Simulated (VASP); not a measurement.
Set up this calculation in VASP 6.6.1, as the native input.

| Property | Result |
| --- | --- |
| Task | single point |
| Functional | LDA |
| Potentials or basis | VASP PAW LDA potentials, release 64 (As) |
| Cutoff | 520 eV |
| k mesh | 9 × 9 × 1 |
| Occupations | gaussian, width 0.02 eV |
| Spin | no spin polarisation |
| Dipole correction | yes |
| Further INCAR settings | ALGO = Normal; EDIFF = 1e-07; NBANDS = 12 |

The structure of As lies in POSCAR:

```
As
1.0
    3.6890000000      0.0000000000      0.0000000000
   -1.8445000000      3.1947677146      0.0000000000
    0.0000000000      0.0000000000     28.0000000000
As
2
Direct
    0.3333333333      0.6666666667      0.5264285714
    0.6666666667      0.3333333333      0.4735714286
```

The input as run:

INCAR

```
ALGO = Normal
DIPOL = 0.5 0.5 0.500
EDIFF = 1E-7
ENCUT = 520
GGA = CA
IDIPOL = 3
ISIF = 2
ISMEAR = 0
LASPH = True
LCHARG = False
LDIPOL = True
LREAL = False
LWAVE = False
NBANDS = 12
NELM = 100
PREC = Accurate
SIGMA = 0.02
```

KPOINTS

```
k-points
0
Gamma
  9 9 1
```

Potentials or basis: VASP PAW LDA potentials, release 64 (As).

Command:

```bash
$ cat potpaw_LDA.64/As/POTCAR > POTCAR
$ mpirun -np 1 vasp_std > vasp.out
```

Results of the run:

```yaml
Largest_force: 1.563 eV/Å
Band_gap_on_the_k_mesh: 1.33 eV, indirect (least direct gap 1.52 eV)
```

Wall time 70 s on 1 thread of Intel(R) Xeon(R) Platinum 8375C CPU @ 2.90GHz (Ice Lake), on a shared host, peak memory 0.3 GiB.
